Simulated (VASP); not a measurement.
A run of VASP 6.6.1:

File INCAR:

```
PREC = Accurate
ENCUT = 1000
EDIFF = 1E-6
ISMEAR = -1
SIGMA = 0.05
LREAL = F
LASPH = T
NELM = 300
ALGO = All
ISIF = 2
LWAVE = F
LCHARG = F
GGA = PE
NBANDS = 26
GGA_COMPAT = F
ISEARCH = 1
KPAR = 4
```

Contents of KPOINTS:

```
Automatic mesh
0
Gamma
  7 7 7
```

File POSCAR:

```
LiY3
1.0
   -2.3671900000      2.3671900000      5.5397087200
    2.3671900000     -2.3671900000      5.5397087200
    2.3671900000      2.3671900000     -5.5397087200
Y Li
3 1
Direct
    0.5000000000      0.5000000000      0.0000000000
    0.2500000000      0.7500000000      0.5000000000
    0.7500000000      0.2500000000      0.5000000000
    0.0000000000      0.0000000000      0.0000000000
```

Potentials or basis: VASP PAW PBE potentials, release 64 (Y_sv, Li_sv).

Command:

```sh
$ cat potpaw_PBE.64/Y_sv/POTCAR potpaw_PBE.64/Li_sv/POTCAR > POTCAR
$ mpirun -np 4 vasp_std > vasp.out
```

Hardware: 4 MPI ranks on Intel(R) Xeon(R) Platinum 8259CL CPU @ 2.50GHz (Skylake/Cascade Lake) (shared host).

Estimate the wall time of this run.

Wall time 13 min on 4 MPI ranks on Intel(R) Xeon(R) Platinum 8259CL CPU @ 2.50GHz (Skylake/Cascade Lake), on a shared host, peak memory 1.2 GiB a rank. Counts: scf iterations 27, k points 40.
